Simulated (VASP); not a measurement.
A run of VASP 6.6.1 is set up as follows.

File INCAR:

```
SYSTEM = CdTe
PREC = Accurate
ENCUT = 500
EDIFF = 1E-6
ISMEAR = 0
SIGMA = 0.05
LREAL = .False.
LASPH = .True.
NELM = 120
ALGO = Normal
ISIF = 2
LWAVE = .False.
LCHARG = .False.
GGA = PS
NBANDS = 16
GGA_COMPAT = .False.
```

KPOINTS

```
regular mesh
0
Gamma
  8 8 8
  0 0 0
```

The input POSCAR:

```
CdTe
1.0
    0.0000000000      3.1906193747      3.1906193747
    3.1906193747      0.0000000000      3.1906193747
    3.1906193747      3.1906193747      0.0000000000
Cd Te
1 1
Direct
   -0.0027120252      0.0027120252     -0.0027120252
    0.7523892602      0.7476107398      0.7523892602
```

Potentials or basis: VASP PAW PBE potentials, release 64 (Cd, Te).

Run with:

```bash
$ cat potpaw_PBE.64/Cd/POTCAR potpaw_PBE.64/Te/POTCAR > POTCAR
$ mpirun -np 1 vasp_std > vasp.out
```

Problem. Predict the pressure.

Solution. 2.6 GPa.

Problem. Estimate the largest force.

Solution. 0.173 eV/Å.

Problem. Predict the band gap on the k mesh.

Solution. 0.78 eV.

Stress tensor (GPa, compression positive):
```
2.57 0.00 0.62
0.00 2.55 0.00
0.62 0.00 2.57
```

Caveat: the cell differs from its parent crystal (atoms displaced along a vibrational mode, the cell strained); the PAW data sets were made with another functional, which shifts forces and pressure a little; spin-orbit coupling is left out, which moves the levels of the heavy elements.

The PBEsol single point behind this (2 atoms in its input) took 32 s (wall time) on one MPI rank of Intel Xeon 6975P-C (Granite Rapids). The host was shared with other jobs.
